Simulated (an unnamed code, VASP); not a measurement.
## ScTeI4: VASP beside the unnamed code

The input INCAR:

```
  PREC = Accurate
  ENCUT = 600
  EDIFF = 1E-6
  ISMEAR = 0
  SIGMA = 0.1
  LREAL = F
  LASPH = T
  NELM = 80
  ALGO = Normal
  ISIF = 3
  LWAVE = F
  LCHARG = F
  GGA = PE
  IBRION = 2
  NSW = 90
  EDIFFG = -0.04
```

KPOINTS

```
regular mesh
0
Gamma
  4 4 4
```

File POSCAR:

```
ScTeI4
1.0
    4.6540558300     -4.8601646500      0.0000000000
    4.6540558300      4.8601646500      0.0000000000
    0.0000000000      0.0000000000      4.6407357400
Sc Te I
1 1 4
Direct
    0.5000000000      0.5000000000      0.5000000000
    0.0000000000      0.0000000000      0.0000000000
    0.6964043400      0.3035956600      0.0000000000
    0.3035956600      0.6964043400      0.0000000000
    0.2088868900      0.2088868900      0.5000000000
    0.7911131100      0.7911131100      0.5000000000
```

Input for the unnamed code:

```yaml
crystal:
  lattice:
    - [4.65405583, -4.86016465, 0.0]
    - [4.65405583, 4.86016465, 0.0]
    - [0.0, 0.0, 4.64073574]
  atoms:
    - { symbol: Sc, position: [0.5, 0.5, 0.5] }
    - { symbol: Te, position: [0.0, 0.0, 0.0] }
    - { symbol: I, position: [0.69640434, 0.30359566, 0.0] }
    - { symbol: I, position: [0.30359566, 0.69640434, 0.0] }
    - { symbol: I, position: [0.20888689, 0.20888689, 0.5] }
    - { symbol: I, position: [0.79111311, 0.79111311, 0.5] }
basis:
  ecutwfc: 420
kpoints:
  mp_grid: { grid: [4, 4, 4] }
hamiltonian:
  xc: pbe
scf:
  occupations: { method: gaussian, width: 0.1 }
  lower_state_search: "off"
output:
  forces: true
  stress: true
  eigenvalues: true
relax:
  adjacent_minimum: "off"
  f_tol: 0.04
  max_steps: 70
  cell: { stress_tol: 0.4 }
```

Change from the starting cell: species swapped into the LiMnF4 type (Cmmm, No. 65).

Alike in both runs: task relaxation of cell and atoms; functional PBE; k mesh 4 × 4 × 4; occupations gaussian, width 0.1 eV; no spin polarisation.

|  | VASP | unnamed code |
| --- | --- | --- |
| version | VASP 6.6.1 | unnamed code |
| potentials or method | VASP PAW PBE potentials, release 64 (Sc_sv, Te, I), cutoff 600 eV | scalar-relativistic, plane waves, PAW |
| valence electrons in the cell | 45 | 95 |

```tsv
	VASP	unnamed code	unnamed code less VASP
gap on the k mesh at the Fermi level, each at its own relaxed structure (eV)	none	none	-
relaxed volume (Å³/atom)	47.31	44.10	-3.202
relaxed length of the cell vector where the two differ most in proportion (Å)	4.101	4.531	+0.4303
```

A gap of «none» marks a metal or a gap that the smearing closes. One of these differences is far larger than is usual between the two programs; its cause wasn't traced. VASP's potentials hold 45 valence electrons a cell and the unnamed code's 95, so a difference there can come from the potentials and not from the codes.

Spin-orbit coupling is off throughout. Noted on VASP's run: the volume moved by over 15 %.

How long it took:

|  | VASP | unnamed code |
| --- | --- | --- |
| wall time | not given | 116 s |
| run on | 1 core | 1 thread |
| processor | Intel Xeon 6975P-C (Granite Rapids) | AMD EPYC 9R45 (Zen 5) |
| launch command | `mpirun -np 1 vasp_std > vasp.out` | `dft run input.yaml --threads 1 --pin off --max-ram 2560MiB --backend cpu --events-out ev --progress --plain --runs-dir out` |

Each run was timed once on a host shared with other jobs, which can slow it. The unnamed code's time covers its whole relaxation, of 18 steps. The unnamed code was a development build.
